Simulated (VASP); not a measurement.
SiSn4:

```
Si Sn
1.0
     3.84942   -4.61639    0.00000
     3.84942    4.61639    0.00000
     0.00000    0.00000    3.50771
Si Sn
1 4
Direct
  0.50000 0.50000 0.50000
  0.73274 0.26726 0.50000
  0.28356 0.28356 0.00000
  0.71644 0.71644 0.00000
  0.26726 0.73274 0.50000
```

The cell was generated, and may not be a known phase.

| Property | Result |
| --- | --- |
| Program | VASP 6.6.1 |
| Task | relaxation of cell and atoms |
| Functional | PBE |
| Potentials or basis | VASP PAW PBE potentials, release 64 (Si, Sn_d) |
| Cutoff | 600 eV |
| k mesh | 4 × 4 × 6 |
| Occupations | gaussian, width 0.1 eV |
| Spin | no spin polarisation |

At the start: pressure 27.5 GPa; volume 24.93 Å³/atom.

Where does the relaxation end?

Over 27 steps the energy falls by 1051.0 meV/atom and the volume is 27.00 Å³/atom (+8.3 %); space group Cmmm (No. 65, to 0.1 Å) before and after.

The path:
```tsv
step	energy change (eV)	largest force (eV/Å)	pressure (GPa)	volume (Å³)
1	0.0000	8.2758	27.50	124.67
2	-2.2712	0.4593	-6.92	217.35
3	-4.3561	0.6323	-2.16	164.12
4	-4.3768	0.7410	-1.69	161.94
5	-4.3843	0.9493	-0.67	158.25
6	-4.3859	0.8996	-0.80	158.98
7	-4.5166	0.7133	-1.00	156.39
8	-4.7767	1.0459	-1.05	148.49
9	-4.4460	2.5079	3.96	132.15
10	-4.7927	1.4937	-0.25	144.02
11	-4.8667	1.3847	-0.43	142.66
12	-5.0396	1.0380	-0.14	138.59
13	-5.0288	0.9418	2.33	130.58
14	-5.1068	0.7238	0.47	135.26
15	-5.1104	0.6233	0.71	134.35
16	-5.1438	0.5145	0.13	135.60
17	-5.1782	0.3247	-0.97	138.44
18	-5.1967	0.2962	-0.59	136.92
19	-5.2101	0.2154	0.99	132.84
20	-5.2123	0.2409	0.56	133.95
21	-5.2259	0.1933	0.50	134.24
22	-5.2495	0.0575	-0.05	135.09
23	-5.2514	0.0943	-0.05	135.41
24	-5.2546	0.0513	-0.04	135.19
25	-5.2548	0.0424	-0.02	135.14
26	-5.2548	0.0400	-0.03	135.13
27	-5.2551	0.0216	0.09	134.98
```

Final structure:
```
CELL_PARAMETERS angstrom
3.83226 -4.56631 0.00000
3.83226 4.56631 0.00000
0.00000 0.00000 3.85672
ATOMIC_POSITIONS crystal
Si 0.50000 0.50000 0.50000
Sn 0.79936 0.20064 0.50000
Sn 0.23950 0.23950 0.00000
Sn 0.76050 0.76050 0.00000
Sn 0.20064 0.79936 0.50000
```

Cost: the PBE cell relaxation behind this (5 atoms in its input) took 42 min (wall time) on one MPI rank of AMD EPYC 9755. Launch command: `mpirun -np 1 vasp_std > vasp.out`. The host was shared, so the time is rough.
